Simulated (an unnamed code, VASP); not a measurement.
One calculation of TiCo3, two programs

Contents of INCAR:

```
PREC = Accurate ; ENCUT = 520
EDIFF = 1E-8 ; ISMEAR = 0
SIGMA = 0.2 ; LREAL = F
LASPH = T ; NELM = 200
ALGO = Normal ; ISIF = 2
LWAVE = F ; LCHARG = F
ISPIN = 2 ; MAGMOM = 0 0.26 0.26 0.26
LORBIT = 11 ; LMAXMIX = 4
GGA = PS ; LEFG = T
NBANDS = 32 ; GGA_COMPAT = F
```

Contents of KPOINTS:

```
regular mesh
0
Gamma
  12 12 12
```

File POSCAR:

```
TiCo3
1.0
    3.5287348653      0.0000000000      0.0000000000
    0.0000000000      3.5287348653      0.0000000000
    0.0000000000      0.0000000000      3.5287348653
Ti Co
1 3
Direct
    0.0000000000      0.0000000000      0.0000000000
    0.0000000000      0.5000000000      0.5000000000
    0.5000000000      0.0000000000      0.5000000000
    0.5000000000      0.5000000000      0.0000000000
```

Input for the unnamed code:

```yaml
crystal:
  lattice:
    - [3.5287348653, 0.0, 0.0]
    - [0.0, 3.5287348653, 0.0]
    - [0.0, 0.0, 3.5287348653]
  atoms:
    - { symbol: Ti, position: [0.0, 0.0, 0.0] }
    - { symbol: Co, position: [0.0, 0.5, 0.5], spin: 0.26 }
    - { symbol: Co, position: [0.5, 0.0, 0.5], spin: 0.26 }
    - { symbol: Co, position: [0.5, 0.5, 0.0], spin: 0.26 }
basis:
  ecutwfc: 420
kpoints:
  mp_grid: { grid: [12, 12, 12] }
hamiltonian:
  xc: pbesol
scf:
  occupations: { method: gaussian, width: 0.2 }
output:
  forces: true
  stress: true
  eigenvalues: true
  populations: true
  efg: {}
magnetization:
  spin_polarized: true
checkpoint:
  read: start.run
  write: ck
  compress: false
  write_wavefunctions: false
  write_every: 100000
```

Alike in both runs: task electric field gradients; functional PBEsol; k mesh 12 × 12 × 12; occupations gaussian, width 0.2 eV; collinear spin.

```csv
,VASP,unnamed code
version,VASP 6.6.1,unnamed code
potentials or method,"VASP PAW PBE potentials, release 64 (Ti_sv, Co)","scalar-relativistic, plane waves, PAW"
plane-wave cutoff (eV),520,420
valence electrons in the cell,39,63
```

|  | VASP | unnamed code | unnamed code less VASP |
| --- | --- | --- | --- |
| gap on the k mesh at the Fermi level (eV) | none | none | - |
| pressure (GPa) | -0.7 | 0.0 | +0.66 |
| net moment per atom (μB) | 0.15 | 0.15 | +0.003 |
| size of the moment on the site where the two differ most (μB) | 0.22 | 0.23 | +0.009 |
| size of Vzz on the site where it differs most (V/Å²) | 16.2 | 4.3 | -11.91 |

VASP's potentials were made for PBE, not for PBEsol. Site moments also hang on the region over which each program counts them. A gap of «none» marks a metal or a gap that the smearing closes. VASP's potentials hold 39 valence electrons a cell and the unnamed code's 63, so a difference there can come from the potentials and not from the codes. The unnamed code's warnings: stability check not made.

Cost of the runs:

- unnamed code: 6.5 s of wall time on 2 threads of an Intel Xeon 6975P-C (Granite Rapids), started by `dft run input.yaml --threads 2 --pin off --max-ram 6144MiB --backend cpu --events-out ev --progress --plain --runs-dir out`.

Each run was timed once on a host shared with other jobs, which can slow it. A run may also have computed things that aren't shown. The unnamed code was a development build. These times show the scale of the cost.
